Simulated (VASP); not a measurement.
# MgPd: elastic constants with PBEsol

MgPd:

```
Mg Pd
1.0
     3.14158    0.00000    0.00000
     0.00000    3.14158    0.00000
     0.00000    0.00000    3.14158
Mg Pd
1 1
Direct
  0.00000 0.00000 0.00000
  0.50000 0.50000 0.50000
```

| Quantity | Value |
| --- | --- |
| Program | VASP 6.6.1 |
| Task | elastic constants |
| Functional | PBEsol |
| Potentials or basis | VASP PAW PBE potentials, release 64 (Mg, Pd) |
| Cutoff | 600 eV |
| k mesh | 14 × 14 × 14 |
| Occupations | fermi-dirac, width 0.05 eV |
| Spin | no spin polarisation |
| Dipole correction | no |
| Ions in elastic constants | relaxed |
| Further INCAR settings | ALGO = Normal; EDIFF = 1e-08; NBANDS = 13; IBRION = 6; POTIM = 0.015; NSW = 1; ISIF = 3 |

The elastic constants C11, C12, C44 are 115, 102, 69 GPa, the voigt bulk modulus is 106 GPa and the highest phonon frequency at Γ is 250 cm⁻¹.

Phonon frequencies in cm⁻¹ (negative: imaginary):
```csv
q point,frequencies
"(0.000, 0.000, 0.000)",0 0 0 250 250 250
```

Elastic tensor in Voigt notation (GPa, in the Cartesian axes of the cell as first typed):
```
115 102 102   0   0   0
102 115 102   0   0   0
102 102 115   0   0   0
  0   0   0  69   0   0
  0   0   0   0  69   0
  0   0   0   0   0  69
```

Clamped-ion elastic tensor (GPa):
```
115 102 102   0   0   0
102 115 102   0   0   0
102 102 115   0   0   0
  0   0   0  69   0   0
  0   0   0   0  69   0
  0   0   0   0   0  69
```

Run time: 17 min on 1 thread of Intel(R) Xeon(R) 6975P-C (Granite Rapids) (shared host), peak memory 0.79 GiB.

Caveat: the PAW data sets were made with another functional, which shifts forces and pressure a little.
